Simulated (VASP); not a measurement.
Input of a VASP 6.6.1 run:

The input INCAR:

```
ALGO = Normal
EDIFF = 1E-6
EDIFFG = -0.01
ENCUT = 520
IBRION = 2
ISIF = 2
ISMEAR = 0
KPAR = 2
LASPH = True
LCHARG = False
LREAL = False
LWAVE = False
NELM = 80
NSW = 50
PREC = Accurate
SIGMA = 0.05
```

The input KPOINTS:

```
k-points
0
Gamma
  6 6 10
```

The input POSCAR:

```
SnO2
1.0
    4.2781297468      0.0000000000      0.0000000000
    0.0000000000      4.5444329708      0.0000000000
    0.0000000000      0.0000000000      3.0697974045
Sn O
2 4
Direct
    0.5000000000      0.5000000000      0.5000000000
    0.0000000000      0.0000000000      0.0000000000
    0.3059920358      0.3061675029      0.0000000000
    0.8059920358      0.1938324971      0.5000000000
    0.1940079642      0.8061675029      0.5000000000
    0.6940079642      0.6938324971      0.0000000000
```

Potentials or basis: VASP PAW LDA potentials, release 64 (Sn_d, O).

Run with:

```sh
$ cat potpaw_LDA.64/Sn_d/POTCAR potpaw_LDA.64/O/POTCAR > POTCAR
$ mpirun -np 2 vasp_std > vasp.out
```

Q: Predict the band gap on the k mesh.

A: 3.29 eV (least direct gap 3.37 eV).

Q: Predict the energy gained by relaxing.

A: 48.7 meV/atom.

Stress tensor (GPa, compression positive):
```
47.42  0.00  0.00
 0.00 45.43  0.00
 0.00  0.00 45.51
```

Caveat: spin-orbit coupling is left out, which moves the levels of the heavy elements. A k mesh can miss the band edges.

Run time: the LDA relaxation behind this (6 atoms in its input) needed 5.3 min (wall time) on 2 MPI ranks of Intel Xeon 6975P-C (Granite Rapids). The host was shared with other jobs, which can slow a run.
